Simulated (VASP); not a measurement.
A run of VASP 6.6.1:

File POSCAR:

```
SiO2
1.0
    3.9784805890      2.2969768390      2.6161739120
   -3.9784805890      2.2969768390      2.6161739120
    0.0000000000     -4.5939536780      2.6161739120
Si O
3 6
Direct
    0.7116687562      0.2810102446      0.5066505503
    0.5066505503      0.7116687562      0.2810102446
    0.2810102446      0.5066505503      0.7116687562
    0.3011824558      0.6820317760      0.4826770092
    0.4826770092      0.3011824558      0.6820317760
    0.6820317760      0.4826770092      0.3011824558
    0.9901869371      0.3565111422      0.6885876008
    0.6885876008     -0.0098130629      0.3565111422
    0.3565111422      0.6885876008     -0.0098130629
```

Contents of INCAR.step1:

```
SYSTEM = SiO2
  PREC = Accurate
  ENCUT = 660
  ISMEAR = 0
  SIGMA = 0.05
  LREAL = .FALSE.
  LASPH = .TRUE.
  NELM = 120
  NBANDS = 34
  GGA = PE
  ALGO = Normal
  EDIFF = 1E-5
  LWAVE = .TRUE.
  LCHARG = .FALSE.
  GGA_COMPAT = .FALSE.
```

INCAR.step2

```
SYSTEM = SiO2
  PREC = Accurate
  ENCUT = 660
  EDIFF = 1E-6
  ISMEAR = 0
  SIGMA = 0.05
  LREAL = .FALSE.
  LASPH = .TRUE.
  NELM = 120
  ALGO = Normal
  ISIF = 2
  LWAVE = .FALSE.
  LCHARG = .TRUE.
  METAGGA = R2SCAN
  LMIXTAU = .TRUE.
  LELF = .TRUE.
  LVHAR = .TRUE.
  NBANDS = 34
  ISTART = 1
  GGA_COMPAT = .FALSE.
```

Contents of KPOINTS:

```
regular mesh
0
G
  6 6 6
  0 0 0
```

Potentials or basis: VASP PAW PBE potentials, release 64 (Si, O).

Launch:

```console
$ cat potpaw_PBE.64/Si/POTCAR potpaw_PBE.64/O/POTCAR > POTCAR
$ cp INCAR.step1 INCAR
$ mpirun -np 1 vasp_std > vasp.out
$ cp INCAR.step2 INCAR
$ mpirun -np 1 vasp_std > vasp.out
```

Hardware: 1 thread of Oxide Virtual Turin-like Processor, with other jobs on the host.

Task: How long does it take, and how much memory?

Result: Wall time 24 min on 1 thread of Oxide Virtual Turin-like Processor (shared host), peak memory 0.43 GiB. Counts: k points 40.
